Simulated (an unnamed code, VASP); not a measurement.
# SiC3: VASP beside the unnamed code

File INCAR:

```
SYSTEM = SiC3
PREC = Accurate ; ENCUT = 1300
EDIFF = 1E-6 ; ISMEAR = 0
SIGMA = 0.1 ; LREAL = .FALSE.
LASPH = .TRUE. ; NELM = 200
ALGO = Normal ; ISIF = 2
LWAVE = .FALSE. ; LCHARG = .FALSE.
ISPIN = 2 ; MAGMOM = 0 1 1 1
LORBIT = 11 ; GGA = PE
NBANDS = 20 ; GGA_COMPAT = .FALSE.
```

The input KPOINTS:

```
regular mesh
0
G
  6 6 6
  0 0 0
```

File POSCAR:

```
SiC3
1.0
    3.5756617821      0.0000000000      0.0000000000
    0.0000000000      3.5756617821      0.0000000000
    0.0000000000      0.0000000000      3.4043554892
Si C
1 3
Direct
    0.0000000000      0.0000000000      0.0000000000
    0.5000000000      0.5000000000      0.1987646050
    0.0000000000      0.0000000000      0.5000000000
    0.5000000000      0.5000000000      0.8012353950
```

Input for the unnamed code:

```yaml
crystal:
  lattice:
    - [3.5756617821, 0.0, 0.0]
    - [0.0, 3.5756617821, 0.0]
    - [0.0, 0.0, 3.4043554892]
  atoms:
    - { symbol: Si, position: [0.0, 0.0, 0.0] }
    - { symbol: C, position: [0.5, 0.5, 0.198764605], spin: 1.0 }
    - { symbol: C, position: [0.0, 0.0, 0.5], spin: 1.0 }
    - { symbol: C, position: [0.5, 0.5, 0.801235395], spin: 1.0 }
basis:
  ecutwfc: 420
kpoints:
  mp_grid: { grid: [6, 6, 6] }
hamiltonian:
  xc: pbe
scf:
  occupations: { method: gaussian, width: 0.1 }
  lower_state_search: "off"
output:
  forces: true
  stress: true
  eigenvalues: true
  populations: true
magnetization:
  spin_polarized: true
```

Alike in both runs: task single point; functional PBE; k mesh 6 × 6 × 6; occupations gaussian, width 0.1 eV; collinear spin.

```csv
,VASP,unnamed code
version,VASP 6.6.1,unnamed code
potentials or method,"VASP PAW PBE potentials, release 64 (Si, C_h)","scalar-relativistic, plane waves, PAW"
plane-wave cutoff (eV),1300,420
valence electrons in the cell,16,16
```

```csv
,VASP,unnamed code,unnamed code less VASP
gap on the k mesh at the Fermi level (eV),none,none,-
pressure (GPa),0.0,0.1,+0.15
"traceless stress, the component that is largest in VASP (GPa)",-0.24,-0.02,+0.219
rms of the force components (eV/Å),0.007,0.000,-0.0064
net moment per atom (μB),0.00,0.00,0.000
```

Atom by atom the forces differ by 0.007 eV/Å (rms over components). A gap of «none» marks a metal or a gap that the smearing closes. The unnamed code's warnings: seeded moment not kept.

Cost of the runs:

|  | VASP | unnamed code |
| --- | --- | --- |
| wall time | not given | 7.5 s |
| run on | 1 core | 1 thread |
| processor | Intel Xeon Platinum 8259CL (Skylake/Cascade Lake) | Intel Xeon at 2.7 GHz |
| launch command | `mpirun -np 1 vasp_std > vasp.out` | `dft run input.yaml --threads 1 --pin off --max-ram 2560MiB --backend cpu --events-out ev --progress --plain --runs-dir out` |

Each time is that of a single run on a host shared with other jobs, which can slow it. A time includes anything else that the run computed. The unnamed code was a development build.
